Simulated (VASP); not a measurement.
# LiSb3 (Pm-3m) in VASP: notebook

LiSb3 is run at these levels: PBEsol; tasks: single point, relaxation of cell and atoms.

Program: VASP 6.6.1. These are calculated values, not measurements. Logs are shortened: lines on timing, memory, paths and dates and some standing lists are left out, and cuts for length are marked.

## Step 1: The cell of the first run

It takes space group Pm-3m (No. 221, cubic). Conventional cell: a = 4.612 Å, b = 4.612 Å, c = 4.612 Å, α = 90.00°, β = 90.00°, γ = 90.00°. Within 4.3 Å of Li (site symmetry m-3m) lie 12 Sb at 3.26 Å. Sb (site symmetry 4/mmm) has 4 Li at 3.26 Å and 8 Sb at 3.26 Å within 4.3 Å.

## Step 2: Single point, PBEsol

Input file INCAR:

```
SYSTEM = LiSb3
PREC     = Accurate       ! precision mode
ENCUT    = 750            ! plane-wave cutoff, eV
EDIFF    = 1E-6           ! SCF threshold, eV
ISMEAR   = 0              ! smearing method
SIGMA    = 0.01           ! smearing width, eV
LREAL    = .FALSE.        ! projectors in reciprocal space
LASPH    = .TRUE.         ! aspherical terms in the spheres
NELM     = 120            ! most SCF steps
ALGO     = Normal         ! electronic algorithm
ISIF     = 2              ! what is computed and relaxed
LWAVE    = .FALSE.        ! write WAVECAR
LCHARG   = .TRUE.         ! write CHGCAR
GGA      = PS             ! functional
LELF     = .TRUE.         ! ELF
LVHAR    = .TRUE.       
NBANDS   = 17             ! bands
GGA_COMPAT= .FALSE.
```

Input file KPOINTS:

```
Automatic mesh
0
G
  4 4 4
  0 0 0
```

Input file POSCAR:

```
LiSb3
1.0
    4.6115257614      0.0000000000      0.0000000000
    0.0000000000      4.6115257614      0.0000000000
    0.0000000000      0.0000000000      4.6115257614
Li Sb
1 3
Direct
    0.0000000000      0.0000000000      0.0000000000
    0.0000000000      0.5000000000      0.5000000000
    0.5000000000      0.0000000000      0.5000000000
    0.5000000000      0.5000000000      0.0000000000
```

Potentials or basis: VASP PAW PBE potentials, release 64 (Li_sv, Sb).

Started as:

```sh
> cat potpaw_PBE.64/Li_sv/POTCAR potpaw_PBE.64/Sb/POTCAR > POTCAR
> mpirun -np 1 vasp_std > vasp.out
```

OUTCAR:

```text
SYSTEM = LiSb3
   PREC = Accurate
   ENCUT = 750
   EDIFF = 1E-6
   ISMEAR = 0
   LREAL = .FALSE.
   LASPH = .TRUE.
   NELM = 120
   ISIF = 2
   GGA = PS

 ion  position               nearest neighbor table
   1  0.000  0.000  0.000-
   2  0.000  0.500  0.500-   3 3.26   4 3.26   4 3.26   3 3.26   3 3.26   4 3.26   4 3.26   3 3.26

   3  0.500  0.000  0.500-   2 3.26   4 3.26   4 3.26   2 3.26   4 3.26   4 3.26   2 3.26   2 3.26

   4  0.500  0.500  0.000-   2 3.26   3 3.26   2 3.26   3 3.26   3 3.26   3 3.26   2 3.26   2 3.26

  LATTYP: Found a simple cubic cell.
 ALAT       =     4.6115257614

  Lattice vectors:

 A1 = (   4.6115257614,   0.0000000000,   0.0000000000)
 A2 = (   0.0000000000,   4.6115257614,   0.0000000000)
 A3 = (   0.0000000000,   0.0000000000,   4.6115257614)

Analysis of symmetry for initial positions (statically):
=====================================================================
 Subroutine PRICEL returns:
 Original cell was already a primitive cell.

 Routine SETGRP: Setting up the symmetry group for a
 simple cubic supercell.

 Subroutine GETGRP returns: Found 48 space group operations
 (whereof 48 operations were pure point group operations)
 out of a pool of 48 trial point group operations.

The static configuration has the point symmetry O_h .

Analysis of symmetry for dynamics (positions and initial velocities):
=====================================================================
 Subroutine PRICEL returns:
 Original cell was already a primitive cell.

 Routine SETGRP: Setting up the symmetry group for a
 simple cubic supercell.

 Subroutine GETGRP returns: Found 48 space group operations
 (whereof 48 operations were pure point group operations)
 out of a pool of 48 trial point group operations.

The dynamic configuration has the point symmetry O_h .

 Subroutine INISYM returns: Found 48 space group operations
 (whereof 48 operations are pure point group operations),
 and found     1 'primitive' translations

----------------------------------------------------------------------------------------

                                     Primitive cell

  volume of cell :      98.0695

  direct lattice vectors                    reciprocal lattice vectors
     4.611525761  0.000000000  0.000000000     0.216847970  0.000000000  0.000000000
     0.000000000  4.611525761  0.000000000     0.000000000  0.216847970  0.000000000
     0.000000000  0.000000000  4.611525761     0.000000000  0.000000000  0.216847970

  length of vectors
     4.611525761  4.611525761  4.611525761     0.216847970  0.216847970  0.216847970

  position of ions in fractional coordinates (direct lattice)
     0.000000000  0.000000000  0.000000000
     0.000000000  0.500000000  0.500000000
     0.500000000  0.000000000  0.500000000
     0.500000000  0.500000000  0.000000000

  ion indices of the primitive-cell ions
   primitive index   ion index
                 1           1
                 2           2
                 3           3
                 4           4

----------------------------------------------------------------------------------------

 KPOINTS: Automatic mesh

Automatic generation of k-mesh.
 Grid dimensions read from file:
 generate k-points for:    4    4    4

 Generating k-lattice:

  Cartesian coordinates                     Fractional coordinates (reciprocal lattice)
     0.054211993  0.000000000  0.000000000     0.250000000  0.000000000  0.000000000
     0.000000000  0.054211993  0.000000000     0.000000000  0.250000000  0.000000000
     0.000000000  0.000000000  0.054211993     0.000000000  0.000000000  0.250000000

  Length of vectors
     0.054211993  0.054211993  0.054211993

  Shift w.r.t. Gamma in fractional coordinates (k-lattice)
     0.000000000  0.000000000  0.000000000

 Subroutine IBZKPT returns following result:
 ===========================================

 Found     10 irreducible k-points:

 Following reciprocal coordinates:
            Coordinates               Weight
  0.000000  0.000000  0.000000      1.000000
  0.250000  0.000000  0.000000      6.000000
  0.500000  0.000000  0.000000      3.000000
  0.250000  0.250000  0.000000     12.000000
  0.500000  0.250000  0.000000     12.000000
  0.500000  0.500000  0.000000      3.000000
  0.250000  0.250000  0.250000      8.000000
  0.500000  0.250000  0.250000     12.000000
  0.500000  0.500000  0.250000      6.000000
  0.500000  0.500000  0.500000      1.000000
   k-points           NKPTS =     10   k-points in BZ     NKDIM =     10   number of bands    NBANDS=     17
   number of dos      NEDOS =    301   number of ions     NIONS =      4
   total plane-waves  NPLWV =  74088
   dimension x,y,z NGX =    42 NGY =   42 NGZ =   42
   dimension x,y,z NGXF=    84 NGYF=   84 NGZF=   84
   ions per type =               1   3
   NGX,Y,Z   is equivalent  to a cutoff of  15.14, 15.14, 15.14 a.u.
   NGXF,Y,Z  is equivalent  to a cutoff of  30.28, 30.28, 30.28 a.u.
 SYSTEM =  LiSb3
   PREC   = accura    normal or accurate (medium, high low for compatibility)
   ISTART =      0    job   : 0-new  1-cont  2-samecut
   ICHARG =      2    charge: 1-file 2-atom 10-const
   ISPIN  =      1    spin polarized calculation?
   LNONCOLLINEAR =      F non collinear calculations
   LSORBIT =      F    spin-orbit coupling
   LASPH  =      T    aspherical Exc in radial PAW
   ENCUT  =  750.0 eV  55.12 Ry    7.42 a.u.  10.30 10.30 10.30*2*pi/ulx,y,z
   NELM   =    120;   NELMIN=  2; NELMDL= -5     # of ELM steps
   EDIFF  = 0.1E-05   stopping-criterion for ELM
   LREAL  =      F    real-space projection
   EDIFFG = 0.1E-04   stopping-criterion for IOM
   NSW    =      0    number of steps for IOM
   IBRION =     -1    ionic relax: 0-MD 1-quasi-New 2-CG
   NFREE  =      0    steps in history (QN), initial steepest desc. (CG)
   ISIF   =      2    stress and relaxation
   ISYM   =      2    0-nonsym 1-usesym 2-fastsym
   POTIM  = 0.5000    time-step for ionic-motion
   TEBEG  =    0.0;   TEEND  =   0.0 temperature during run
   PSTRESS=    0.0 pullay stress
   NELECT =      18.0000    total number of electrons
   NUPDOWN=      -1.0000    fix difference up-down
   EMIN   =  10.00;   EMAX   =-10.00  energy-range for DOS
   EFERMI =   0.00;   METHOD = LEGACY
   ISMEAR =     0;   SIGMA  =   0.01  broadening in eV -4-tet -1-fermi 0-gaus
   EFERMI_NEDOS =   21; number of points for ismear=-14 and -15
   IALGO  =     38    algorithm
   IMIX   =      4    mixing-type and parameters
     AMIX     =   0.40;   BMIX     =  1.00
     AMIX_MAG =   1.60;   BMIX_MAG =  1.00
  volume/ion in A,a.u.               =      24.52       165.45
  Fermi-wavevector in a.u.,A,eV,Ry     =   0.930367  1.758139 11.776972  0.865583
  Thomas-Fermi vector in A             =   2.056748
   LORBIT       =      0    0 simple, 1 ext, 2 COOP (PROOUT), +10 PAW based schemes
   GGA     = PS    functional components
   LHFCALC =     F    Hartree Fock is set to
   AEXX    =    0.0000 exact exchange contribution
   IVDW    =     0    specifies the selected vdW correction
   LEPSILON=     F    determine dielectric tensor
   LRPA    =     F    only Hartree local field effects (RPA)
 non-spin polarized calculation
 Gauss-broadening in eV      SIGMA  =   0.01
  energy-cutoff  :      750.00
  volume of cell :       98.07
 maximum number of plane-waves:      4632
 NGX is ok and might be reduce to    42

 number of electron      17.9999996 magnetization

 Free energy of the ion-electron system (eV)
  ---------------------------------------------------
  ext. energy  EPLUGINS =         0.00000000
  ---------------------------------------------------
  free energy    TOTEN  =       -15.84811990 eV

  energy without entropy =      -15.84708520  energy(sigma->0) =      -15.84760255

 E-fermi :   7.0603     XC(G=0):  -9.7672

 val. band max:        7.0588245473   @ k =   0.2500   0.0000   0.0000
 cond. band min:       7.2981222478   @ k =   0.5000   0.2500   0.2500
 fundamental gap:      0.2392977004
 Fermi energy:         7.0603125008

 k-point     1 :       0.0000    0.0000    0.0000
  band No.  band energies     occupation
      1     -39.4289      2.00000
      2      -5.3269      2.00000
      3       0.0264      2.00000
      4       0.0264      2.00000
      5       2.8636      2.00000
      6       2.8636      2.00000
[... 9 lines left out ...]
     16      12.6401      0.00000
     17      12.7660      0.00000

 k-point     2 :       0.2500    0.0000    0.0000
  band No.  band energies     occupation
      1     -39.4289      2.00000
      2      -4.9475      2.00000
      3      -1.5015      2.00000
      4       0.1564      2.00000
      5       3.2868      2.00000
      6       3.2868      2.00000
[... 9 lines left out ...]
     16      13.1951      0.00000
     17      14.1385      0.00000

 k-point     3 :       0.5000    0.0000    0.0000
  band No.  band energies     occupation
      1     -39.4288      2.00000
      2      -4.2336      2.00000
      3      -2.8964      2.00000
      4       0.3017      2.00000
      5       4.0532      2.00000
      6       4.0532      2.00000
[... 9 lines left out ...]
     16      13.0776      0.00000
     17      13.0776      0.00000

 k-point     4 :       0.2500    0.2500    0.0000
  band No.  band energies     occupation
      1     -39.4288      2.00000
      2      -4.5640      2.00000
      3      -1.5964      2.00000
      4      -0.8132      2.00000
      5       3.3124      2.00000
      6       3.7195      2.00000
[... 9 lines left out ...]
     16      12.7330      0.00000
     17      13.8629      0.00000

 k-point     5 :       0.5000    0.2500    0.0000
  band No.  band energies     occupation
      1     -39.4288      2.00000
      2      -3.8181      2.00000
      3      -2.6860      2.00000
      4      -0.8264      2.00000
      5       3.2431      2.00000
      6       4.2066      2.00000
[... 9 lines left out ...]
     16      12.6486      0.00000
     17      13.3919      0.00000

 k-point     6 :       0.5000    0.5000    0.0000
  band No.  band energies     occupation
      1     -39.4288      2.00000
      2      -2.7620      2.00000
      3      -2.4301      2.00000
      4      -2.4301      2.00000
      5       2.1480      2.00000
      6       4.7428      2.00000
[... 9 lines left out ...]
     16      13.9879      0.00000
     17      13.9879      0.00000

 k-point     7 :       0.2500    0.2500    0.2500
  band No.  band energies     occupation
      1     -39.4288      2.00000
      2      -4.1811      2.00000
      3      -1.3784      2.00000
      4      -1.3784      2.00000
      5       2.0628      2.00000
      6       4.3150      2.00000
[... 9 lines left out ...]
     16      13.8507      0.00000
     17      13.8507      0.00000

 k-point     8 :       0.5000    0.2500    0.2500
  band No.  band energies     occupation
      1     -39.4288      2.00000
      2      -3.4181      2.00000
      3      -2.4658      2.00000
      4      -1.1113      2.00000
      5       2.3260      2.00000
      6       3.3006      2.00000
[... 9 lines left out ...]
     16      13.6662      0.00000
     17      14.0345      0.00000

 k-point     9 :       0.5000    0.5000    0.2500
  band No.  band energies     occupation
      1     -39.4288      2.00000
      2      -2.4178      2.00000
      3      -2.1948      2.00000
      4      -2.1948      2.00000
      5       2.2371      2.00000
      6       2.2650      2.00000
[... 9 lines left out ...]
     16      14.4424      0.00000
     17      14.4424      0.00000

 k-point    10 :       0.5000    0.5000    0.5000
  band No.  band energies     occupation
      1     -39.4288      2.00000
      2      -1.9001      2.00000
      3      -1.9001      2.00000
      4      -1.9001      2.00000
      5       0.8353      2.00000
      6       2.3952      2.00000
[... 9 lines left out ...]
     16      15.5253      0.00000
     17      15.5253      0.00000

------------------------ aborting loop because EDIFF is reached ----------------------------------------

  FORCE on cell =-STRESS in cart. coord.  units (eV):
  Direction    XX          YY          ZZ          XY          YZ          ZX
  --------------------------------------------------------------------------------------
  -------------------------------------------------------------------------------------
  Total        0.0351635      0.0351635      0.0351635      0.0000000      0.0000000      0.0000000
  in kB        0.5744717      0.5744717      0.5744717      0.0000000      0.0000000      0.0000000
  external PRESSURE =       0.5744717 kB  Pullay stress =       0.0000000 kB

 VOLUME and BASIS-vectors are now :
 -----------------------------------------------------------------------------
  energy-cutoff  :      750.00
  volume of cell :       98.07
      direct lattice vectors                 reciprocal lattice vectors
     4.611525761  0.000000000  0.000000000     0.216847970  0.000000000  0.000000000
     0.000000000  4.611525761  0.000000000     0.000000000  0.216847970  0.000000000
     0.000000000  0.000000000  4.611525761     0.000000000  0.000000000  0.216847970

 POSITION                                       TOTAL-FORCE (eV/Angst)
 -----------------------------------------------------------------------------------
      0.00000      0.00000      0.00000         0.000000      0.000000      0.000000
      0.00000      2.30576      2.30576         0.000000      0.000000      0.000000
      2.30576      0.00000      2.30576         0.000000      0.000000      0.000000
      2.30576      2.30576      0.00000         0.000000      0.000000      0.000000
 -----------------------------------------------------------------------------------
    total drift:                               -0.000000     -0.000000      0.000000

  FREE ENERGIE OF THE ION-ELECTRON SYSTEM (eV)
  ---------------------------------------------------
  free  energy   TOTEN  =       -15.8481198955 eV

  energy  without entropy=      -15.8470852037  energy(sigma->0) =      -15.84760255
```

Wall time 28 s (1 thread of Intel Xeon 8481C, shared host); peak memory 0.26 GiB.

What came out:

| Quantity | Value |
| --- | --- |
| Free energy | -15.8481 eV |
| Pressure | 0.1 GPa |
| Band gap on the k mesh | zero (bands 9 and 10 overlap by 2.30 eV) |

Levels at points of the mesh, in eV from the Fermi level:
| k point | band 6 | band 7 | band 8 | band 9 | band 10 | band 11 | band 12 | band 13 |
| --- | --- | --- | --- | --- | --- | --- | --- | --- |
| (0.00, 0.00, 0.00) | -4.20 | -4.20 | 0.90 | 1.11 | 1.11 | 1.11 | 2.90 | 2.90 |
| (0.50, 0.00, 0.00) | -3.01 | -1.41 | -1.41 | -0.93 | -0.86 | -0.57 | 2.86 | 2.86 |
| (0.50, 0.50, 0.00) | -2.32 | -1.32 | -0.85 | -0.85 | -0.67 | -0.67 | 3.01 | 4.07 |
| (0.50, 0.50, 0.50) | -4.67 | -4.67 | -4.67 | 0.64 | 4.35 | 4.35 | 4.85 | 4.85 |

Caveat: the PAW data sets were made with another functional, which shifts forces and pressure a little; spin-orbit coupling is left out, which moves the levels of the heavy elements.

## Step 3: Single point, PBEsol

This run uses another cell than the first one, of 30.83 Å³/atom.

Input file INCAR:

```
SYSTEM = LiSb3
  PREC = Accurate
  ENCUT = 750
  EDIFF = 1E-6
  ISMEAR = 0
  SIGMA = 0.01
  LREAL = .False.
  LASPH = .True.
  NELM = 120
  ALGO = Normal
  ISIF = 2
  LWAVE = .False.
  LCHARG = .True.
  GGA = PS
  LELF = .True.
  LVHAR = .True.
  NBANDS = 17
  GGA_COMPAT = .False.
```

Input file KPOINTS:

```
regular mesh
0
Gamma
  4 4 4
  0 0 0
```

Input file POSCAR:

```
LiSb3
1.0
    4.9774614260      0.0000000000      0.0000000000
    0.0000000000      4.9774614260      0.0000000000
    0.0000000000      0.0000000000      4.9774614260
Li Sb
1 3
Direct
    0.0000000000      0.0000000000      0.0000000000
    0.5000000000      0.0000000000      0.0000000000
    0.0000000000      0.0000000000      0.5000000000
    0.0000000000      0.5000000000      0.0000000000
```

Potentials or basis: VASP PAW PBE potentials, release 64 (Li_sv, Sb).

Started as:

```sh
> cat potpaw_PBE.64/Li_sv/POTCAR potpaw_PBE.64/Sb/POTCAR > POTCAR
> mpirun -np 1 vasp_std > vasp.out
```

It took 50 s on 1 thread of Intel Xeon (Emerald Rapids), shared host; peak memory 0.31 GiB.

It converged, with:

```
Free energy            : -13.7405 eV
Pressure               : 0.0 GPa
Band gap on the k mesh : zero (bands 9 and 10 overlap by 3.28 eV)
```

Levels at points of the mesh, in eV from the Fermi level:
| k point | band 6 | band 7 | band 8 | band 9 | band 10 | band 11 |
| --- | --- | --- | --- | --- | --- | --- |
| (0.00, 0.00, 0.00) | -3.83 | -3.83 | 0.85 | 0.85 | 0.85 | 2.06 |
| (0.50, 0.00, 0.00) | -3.17 | -0.75 | -0.75 | -0.75 | -0.55 | -0.31 |
| (0.50, 0.50, 0.00) | -2.43 | -2.31 | -0.57 | -0.57 | -0.36 | -0.36 |
| (0.50, 0.50, 0.50) | -3.24 | -3.24 | -3.24 | 2.50 | 2.50 | 2.55 |

Caveat: the PAW data sets were made with another functional, which shifts forces and pressure a little; spin-orbit coupling is left out, which moves the levels of the heavy elements.

(Continued in part 2 of 2.)

The gap in the log of VASP goes by the Fermi energy; the results here count the filled bands.